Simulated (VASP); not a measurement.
# Lu (Fd-3m) in VASP: further runs, part 2 of 2

VASP 6.6.1.

**4. Single point, PBE (52.76 Å³/atom)**

This run uses another cell than the first one, of 52.76 Å³/atom.

The input, INCAR:

```
  ALGO = Normal
  EDIFF = 1E-6
  ENCUT = 520
  GGA = PE
  ISIF = 2
  ISMEAR = -1
  LASPH = T
  LCHARG = F
  LREAL = F
  LWAVE = F
  NBANDS = 32
  NELM = 60
  PREC = Accurate
  SIGMA = 0.1
```

The input, KPOINTS:

```
k-points
0
Gamma
  8 8 8
```

The input, POSCAR:

```
Lu
1.0
    0.0000000000      3.7506525335      3.7506525335
    3.7506525335      0.0000000000      3.7506525335
    3.7506525335      3.7506525335      0.0000000000
Lu
2
Direct
    0.1250000000      0.1250000000      0.1250000000
    0.8750000000      0.8750000000      0.8750000000
```

Potentials or basis: VASP PAW PBE potentials, release 64 (Lu).

On the command line:

```sh
cat potpaw_PBE.64/Lu/POTCAR > POTCAR
mpirun -np 1 vasp_std > vasp.out
```

OUTCAR:

```text
EDIFF = 1E-6
   ENCUT = 520
   GGA = PE
   ISIF = 2
   ISMEAR = -1
   LASPH = T
   LREAL = F
   NELM = 60
   PREC = Accurate

 ion  position               nearest neighbor table
   1  0.125  0.125  0.125-   2 3.25   2 3.25   2 3.25   2 3.25
   2  0.875  0.875  0.875-   1 3.25   1 3.25   1 3.25   1 3.25

  LATTYP: Found a face centered cubic cell.
 ALAT       =     7.5013050670

  Lattice vectors:

 A1 = (   0.0000000000,   3.7506525335,   3.7506525335)
 A2 = (   3.7506525335,   0.0000000000,   3.7506525335)
 A3 = (   3.7506525335,   3.7506525335,   0.0000000000)

Analysis of symmetry for initial positions (statically):
=====================================================================
 Subroutine PRICEL returns:
 Original cell was already a primitive cell.

 Routine SETGRP: Setting up the symmetry group for a
 face centered cubic supercell.

 Subroutine GETGRP returns: Found 48 space group operations
 (whereof 12 operations were pure point group operations)
 out of a pool of 48 trial point group operations.

The static configuration has the point symmetry D_3d.
 The point group associated with its full space group is O_h .

Analysis of symmetry for dynamics (positions and initial velocities):
=====================================================================
 Subroutine PRICEL returns:
 Original cell was already a primitive cell.

 Routine SETGRP: Setting up the symmetry group for a
 face centered cubic supercell.

 Subroutine GETGRP returns: Found 48 space group operations
 (whereof 12 operations were pure point group operations)
 out of a pool of 48 trial point group operations.

The dynamic configuration has the point symmetry D_3d.
 The point group associated with its full space group is O_h .

 Subroutine INISYM returns: Found 48 space group operations
 (whereof 12 operations are pure point group operations),
 and found     1 'primitive' translations

----------------------------------------------------------------------------------------

                                     Primitive cell

  volume of cell :     105.5238

  direct lattice vectors                    reciprocal lattice vectors
     0.000000000  3.750652533  3.750652533    -0.133310136  0.133310136  0.133310136
     3.750652533  0.000000000  3.750652533     0.133310136 -0.133310136  0.133310136
     3.750652533  3.750652533  0.000000000     0.133310136  0.133310136 -0.133310136

  length of vectors
     5.304223681  5.304223681  5.304223681     0.230899929  0.230899929  0.230899929

  position of ions in fractional coordinates (direct lattice)
     0.125000000  0.125000000  0.125000000
     0.875000000  0.875000000  0.875000000

  ion indices of the primitive-cell ions
   primitive index   ion index
                 1           1
                 2           2

----------------------------------------------------------------------------------------

 KPOINTS: k-points

Automatic generation of k-mesh.
 Grid dimensions read from file:
 generate k-points for:    8    8    8

 Generating k-lattice:

  Cartesian coordinates                     Fractional coordinates (reciprocal lattice)
    -0.016663767  0.016663767  0.016663767     0.125000000  0.000000000  0.000000000
     0.016663767 -0.016663767  0.016663767     0.000000000  0.125000000  0.000000000
     0.016663767  0.016663767 -0.016663767     0.000000000  0.000000000  0.125000000

  Length of vectors
     0.028862491  0.028862491  0.028862491

  Shift w.r.t. Gamma in fractional coordinates (k-lattice)
     0.000000000  0.000000000  0.000000000

 Subroutine IBZKPT returns following result:
 ===========================================

 Found     29 irreducible k-points:

 Following reciprocal coordinates:
            Coordinates               Weight
  0.000000  0.000000  0.000000      1.000000
  0.125000  0.000000  0.000000      8.000000
  0.250000  0.000000  0.000000      8.000000
  0.375000  0.000000  0.000000      8.000000
  0.500000  0.000000  0.000000      4.000000
  0.125000  0.125000  0.000000      6.000000
[... 16 lines left out ...]
  0.500000  0.250000  0.125000     48.000000
 -0.375000  0.250000  0.125000     24.000000
 [... further k-points ...]
   k-points           NKPTS =     29   k-points in BZ     NKDIM =     29   number of bands    NBANDS=     32
   number of dos      NEDOS =    301   number of ions     NIONS =      2
   total plane-waves  NPLWV =  64000
   dimension x,y,z NGX =    40 NGY =   40 NGZ =   40
   dimension x,y,z NGXF=    80 NGYF=   80 NGZF=   80
   ions per type =               2
   NGX,Y,Z   is equivalent  to a cutoff of  12.54, 12.54, 12.54 a.u.
   NGXF,Y,Z  is equivalent  to a cutoff of  25.07, 25.07, 25.07 a.u.
 SYSTEM =  unknown system
   PREC   = accura    normal or accurate (medium, high low for compatibility)
   ISTART =      0    job   : 0-new  1-cont  2-samecut
   ICHARG =      2    charge: 1-file 2-atom 10-const
   ISPIN  =      1    spin polarized calculation?
   LNONCOLLINEAR =      F non collinear calculations
   LSORBIT =      F    spin-orbit coupling
   LASPH  =      T    aspherical Exc in radial PAW
   ENCUT  =  520.0 eV  38.22 Ry    6.18 a.u.   9.86  9.86  9.86*2*pi/ulx,y,z
   NELM   =     60;   NELMIN=  2; NELMDL= -5     # of ELM steps
   EDIFF  = 0.1E-05   stopping-criterion for ELM
   LREAL  =      F    real-space projection
   EDIFFG = 0.1E-04   stopping-criterion for IOM
   NSW    =      0    number of steps for IOM
   IBRION =     -1    ionic relax: 0-MD 1-quasi-New 2-CG
   NFREE  =      0    steps in history (QN), initial steepest desc. (CG)
   ISIF   =      2    stress and relaxation
   ISYM   =      2    0-nonsym 1-usesym 2-fastsym
   POTIM  = 0.5000    time-step for ionic-motion
   TEBEG  =    0.0;   TEEND  =   0.0 temperature during run
   PSTRESS=    0.0 pullay stress
   NELECT =      50.0000    total number of electrons
   NUPDOWN=      -1.0000    fix difference up-down
   EMIN   =  10.00;   EMAX   =-10.00  energy-range for DOS
   EFERMI =   0.00;   METHOD = LEGACY
   ISMEAR =    -1;   SIGMA  =   0.10  broadening in eV -4-tet -1-fermi 0-gaus
   EFERMI_NEDOS =   21; number of points for ismear=-14 and -15
   IALGO  =     38    algorithm
   IMIX   =      4    mixing-type and parameters
     AMIX     =   0.40;   BMIX     =  1.00
     AMIX_MAG =   1.60;   BMIX_MAG =  1.00
  volume/ion in A,a.u.               =      52.76       356.05
  Fermi-wavevector in a.u.,A,eV,Ry     =   1.276286  2.411831 22.162611  1.628906
  Thomas-Fermi vector in A             =   2.408951
   LORBIT       =      0    0 simple, 1 ext, 2 COOP (PROOUT), +10 PAW based schemes
   GGA     = PE    functional components
   LHFCALC =     F    Hartree Fock is set to
   AEXX    =    0.0000 exact exchange contribution
   IVDW    =     0    specifies the selected vdW correction
   LEPSILON=     F    determine dielectric tensor
   LRPA    =     F    only Hartree local field effects (RPA)
 non-spin polarized calculation
  energy-cutoff  :      520.00
  volume of cell :      105.52
 maximum number of plane-waves:      2874
   NGX = 19   NGY = 19   NGZ = 19

 number of electron      50.0000000 magnetization

 Free energy of the ion-electron system (eV)
  ---------------------------------------------------
  ext. energy  EPLUGINS =         0.00000000
  ---------------------------------------------------
  free energy    TOTEN  =        -5.12426485 eV

  energy without entropy =       -4.95849484  energy(sigma->0) =       -5.04137985

 E-fermi :  -0.0666     XC(G=0):  -7.9440

 val. band max:       -0.1177999366   @ k =  -0.3750   0.2500   0.1250
 cond. band min:      -0.0637668824   @ k =   0.1250   0.1250   0.0000
 fundamental gap:      0.0540330542
 Fermi energy:        -0.0665916794

 k-point     1 :       0.0000    0.0000    0.0000
  band No.  band energies     occupation
      1     -57.3928      2.00000
      2     -57.3495      2.00000
      3     -28.1150      2.00000
      4     -28.1150      2.00000
      5     -28.1150      2.00000
      6     -27.8791      2.00000
[... 24 lines left out ...]
     31       1.6774      0.00000
     32       4.5256      0.00000
[... 774 lines left out ...]
      2     -57.3635      2.00000
      3     -28.1583      2.00000
      4     -28.1465      2.00000
      5     -28.0618      2.00000
      6     -27.9360      2.00000
[... 24 lines left out ...]
     31       2.3162      0.00000
     32       3.3797      0.00000

 [... further k-points ...]

------------------------ aborting loop because EDIFF is reached ----------------------------------------

  FORCE on cell =-STRESS in cart. coord.  units (eV):
  Direction    XX          YY          ZZ          XY          YZ          ZX
  --------------------------------------------------------------------------------------
  -------------------------------------------------------------------------------------
  Total       -0.2584814     -0.2584814     -0.2584814      0.0000000      0.0000000      0.0000000
  in kB       -3.9245454     -3.9245454     -3.9245454      0.0000000      0.0000000      0.0000000
  external PRESSURE =      -3.9245454 kB  Pullay stress =       0.0000000 kB

 VOLUME and BASIS-vectors are now :
 -----------------------------------------------------------------------------
  energy-cutoff  :      520.00
  volume of cell :      105.52
      direct lattice vectors                 reciprocal lattice vectors
     0.000000000  3.750652533  3.750652533    -0.133310136  0.133310136  0.133310136
     3.750652533  0.000000000  3.750652533     0.133310136 -0.133310136  0.133310136
     3.750652533  3.750652533  0.000000000     0.133310136  0.133310136 -0.133310136

 POSITION                                       TOTAL-FORCE (eV/Angst)
 -----------------------------------------------------------------------------------
      0.93766      0.93766      0.93766        -0.000000      0.000000      0.000000
      6.56364      6.56364      6.56364         0.000000     -0.000000     -0.000000
 -----------------------------------------------------------------------------------
    total drift:                                0.000000      0.000000     -0.000000

  FREE ENERGIE OF THE ION-ELECTRON SYSTEM (eV)
  ---------------------------------------------------
  free  energy   TOTEN  =        -5.1242648546 eV

  energy  without entropy=       -4.9584948438  energy(sigma->0) =       -5.04137985
```

OSZICAR:

```text
N       E                     dE             d eps       ncg     rms          rms(c)
DAV:   1     0.335728364572E+03    0.33573E+03   -0.19854E+04  2616   0.483E+03
DAV:   2     0.372804773098E+02   -0.29845E+03   -0.28734E+03  2160   0.626E+02
DAV:   3     0.680878841466E+00   -0.36600E+02   -0.35768E+02  2584   0.140E+02
DAV:   4    -0.497760466699E+01   -0.56585E+01   -0.55673E+01  2872   0.337E+01
DAV:   5    -0.519652074874E+01   -0.21892E+00   -0.21826E+00  2856   0.640E+00    0.278E+00
DAV:   6    -0.513168429747E+01    0.64836E-01   -0.29876E-01  2976   0.450E+00    0.117E+00
DAV:   7    -0.512191966384E+01    0.97646E-02   -0.64142E-02  2968   0.107E+00    0.275E-01
DAV:   8    -0.512340617200E+01   -0.14865E-02   -0.68443E-03  2744   0.707E-01    0.140E-01
DAV:   9    -0.512426478287E+01   -0.85861E-03   -0.15916E-03  2544   0.197E-01    0.206E-02
DAV:  10    -0.512426939574E+01   -0.46129E-05   -0.22622E-04  2752   0.714E-02    0.260E-02
DAV:  11    -0.512426520766E+01    0.41881E-05   -0.58606E-05  2512   0.389E-02    0.992E-03
DAV:  12    -0.512426473980E+01    0.46786E-06   -0.10520E-05  2536   0.240E-02    0.135E-03
DAV:  13    -0.512426485455E+01   -0.11475E-06   -0.41002E-07  1480   0.343E-03
   1 F= -.51242649E+01 E0= -.50413798E+01  d E =-.165770E+00
```

stdout:

```text
POSCAR found type information on POSCAR Lu
 POSCAR found :  1 types and       2 ions
 scaLAPACK will be used
 LDA part: xc-table for (Slater+PW92), standard interpolation
 POSCAR, INCAR and KPOINTS ok, starting setup
 FFT: planning ... GRIDC
 FFT: planning ... GRID_SOFT
 FFT: planning ... GRID
 WAVECAR not read
 entering main loop
```

Wall time 2 min (1 thread of Intel Xeon Platinum 8259CL at 2.50GHz (Skylake/Cascade Lake), shared host); peak memory 0.29 GiB.

What came out:

- Free energy: -5.1243 eV
- Pressure: -0.4 GPa
- Band gap on the k mesh: zero (bands 25 and 26 overlap by 0.95 eV)

Caveat: spin-orbit coupling is left out, which moves the levels of the heavy elements.

**5. Single point, PBE (54.79 Å³/atom)**

This run uses another cell than the first one, of 54.79 Å³/atom.

The input, INCAR:

```
SYSTEM = Lu
PREC = Accurate
ENCUT = 520
EDIFF = 1E-6
ISMEAR = -1
SIGMA = 0.1
LREAL = .False.
LASPH = .True.
NELM = 60
ALGO = Normal
ISIF = 2
LWAVE = .False.
LCHARG = .False.
GGA = PE
NBANDS = 32
```

The input, KPOINTS:

```
Automatic mesh
0
Gamma
  8 8 8
  0 0 0
```

The input, POSCAR:

```
Lu
1.0
    0.0000000000      3.7981341885      3.7981341885
    3.7981341885      0.0000000000      3.7981341885
    3.7981341885      3.7981341885      0.0000000000
Lu
2
Direct
    0.1250000000      0.1250000000      0.1250000000
    0.8750000000      0.8750000000      0.8750000000
```

On the command line:

```sh
cat potpaw_PBE.64/Lu/POTCAR > POTCAR
mpirun -np 1 vasp_std > vasp.out
```

It took 2.1 min on 1 thread of Intel Xeon Platinum 8259CL at 2.50GHz (Skylake/Cascade Lake), shared host; peak memory 0.29 GiB.

The run converged. Its results:

| Property | Result |
| --- | --- |
| Free energy | -5.1093 eV |
| Pressure | -0.8 GPa |
| Band gap on the k mesh | zero (bands 25 and 26 overlap by 0.87 eV) |

Levels at points of the mesh, in eV from the Fermi level:
```
           k point  band 22  band 23  band 24  band 25  band 26  band 27
(0.00, 0.00, 0.00)    -6.00    -4.36     0.37     0.37     0.37     0.39
(0.50, 0.00, 0.00)    -6.00    -2.92    -1.06     0.21     0.32     0.32
(0.50, 0.50, 0.00)    -6.01    -1.68    -1.68    -0.44    -0.44     0.71
```

Caveat: spin-orbit coupling is left out, which moves the levels of the heavy elements.

**6. Summary**

```csv
cell,gap on the mesh (eV),pressure (GPa)
"a = 5.165 Å, angles 60.0°, 2 atoms",none,0.5
"a = 5.235 Å, angles 60.0°, 2 atoms",none,0.0
"a = 5.304 Å, angles 60.0°, 2 atoms",none,-0.4
"a = 5.371 Å, angles 60.0°, 2 atoms",none,-0.8
```

Alike in all rows: task single point; level PBE; potentials or basis VASP PAW PBE potentials, release 64 (Lu); no spin polarisation; k mesh 8 × 8 × 8; cutoff (eV) 520; smearing fermi-dirac 0.1 eV.

Caveats: spin-orbit coupling is left out, which moves the levels of the heavy elements.

Absolute energies hang on the potentials; compare differences alone.

The gap in the log of VASP goes by the Fermi energy; the results here count the filled bands.